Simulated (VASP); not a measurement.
PtF2: single point with PBE

Crystal: PtF2.

```
Pt F
1.0
     4.86924    0.00000    0.00000
     0.00000    4.86924    0.00000
     0.00000    0.00000    4.86924
Pt F
2 4
Direct
  0.00000 0.00000 0.00000
  0.50000 0.50000 0.50000
  0.25000 0.25000 0.25000
  0.75000 0.75000 0.25000
  0.75000 0.25000 0.75000
  0.25000 0.75000 0.75000
```

The cell was generated, and may not be a known phase.

| Property | Result |
| --- | --- |
| Program | VASP 6.6.1 |
| Task | single point |
| Functional | PBE |
| Potentials or basis | VASP PAW PBE potentials, release 64 (Pt, F) |
| Cutoff | 600 eV |
| k mesh | 3 × 3 × 3 |
| Occupations | gaussian, width 0.15 eV |
| Spin | no spin polarisation |

```json
{
  "Pressure": "-0.1 GPa",
  "Band gap on the k mesh": "zero (bands 24 and 25 overlap by 0.09 eV)"
}
```

Levels at points of the mesh, in eV from the Fermi level:
```csv
k point,band 20,band 21,band 22,band 23,band 24,band 25,band 26,band 27,band 28,band 29
"(0.00, 0.00, 0.00)",-1.65,-1.65,-0.48,-0.48,0.20,0.64,0.64,0.64,5.98,7.45
```

Run time: 17 s on 1 thread of Intel(R) Xeon(R) Platinum 8375C CPU @ 2.90GHz (Ice Lake), with other jobs on the host, peak memory 0.23 GiB.

Caveat: the k points lie up to 0.43 Å⁻¹ apart; spin-orbit coupling is left out, which moves the levels of the heavy elements.
